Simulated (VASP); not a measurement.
Write the native input for VASP 6.6.1 that does the following.

* Task: electric field gradients
* Functional: LDA
* Potentials or basis: VASP PAW LDA potentials, release 64 (Pt, Pb_d)
* Cutoff: 520 eV
* k mesh: 10 × 10 × 7
* Occupations: fermi-dirac, width 0.05 eV
* Spin: no spin polarisation
* Dipole correction: no
* Further INCAR settings: ALGO = Normal; EDIFF = 1e-08; NBANDS = 32

The structure of PtPb lies in POSCAR:

```
PtPb
1.0
    4.1925613952      0.0000000000      0.0000000000
   -2.0962806976      3.6308646751      0.0000000000
    0.0000000000      0.0000000000      5.3822612310
Pt Pb
2 2
Direct
    0.3333333333      0.6666666667      0.2500000000
    0.6666666667      0.3333333333      0.7500000000
    0.0000000000      0.0000000000      0.0000000000
    0.0000000000      0.0000000000      0.5000000000
```

These files were run (other wordings do the same):

INCAR

```
SYSTEM = PtPb
ALGO = Normal
EDIFF = 1E-8
ENCUT = 520
GGA = CA
ISIF = 2
ISMEAR = -1
LASPH = .True.
LCHARG = .False.
LEFG = .True.
LREAL = .False.
LWAVE = .False.
NBANDS = 32
NELM = 80
PREC = Accurate
SIGMA = 0.05
```

KPOINTS

```
k-points
0
Gamma
  10 10 7
  0 0 0
```

Potentials or basis: VASP PAW LDA potentials, release 64 (Pt, Pb_d).

Command:

```sh
$ cat potpaw_LDA.64/Pt/POTCAR potpaw_LDA.64/Pb_d/POTCAR > POTCAR
$ mpirun -np 1 vasp_std > vasp.out
```

Results of the run:

```
Pressure                                : 13.0 GPa
Band gap on the k mesh                  : zero (bands 24 and 25 overlap by 3.07 eV)
Largest electric field gradient by atom : Pt +73.2; Pb +10.3 V/Å²
```

Caveat: the stress differs along the axes, from 3 to 32 GPa; without QUAD_EFG the Cq values of the log hold for a quadrupole moment of 1 mb, not for the nuclei; spin-orbit coupling is left out, which moves the levels of the heavy elements.

Wall time 2.4 min on 1 thread of Intel(R) Xeon(R) Platinum 8259CL CPU @ 2.50GHz (Skylake/Cascade Lake) (shared host), peak memory 0.25 GiB.
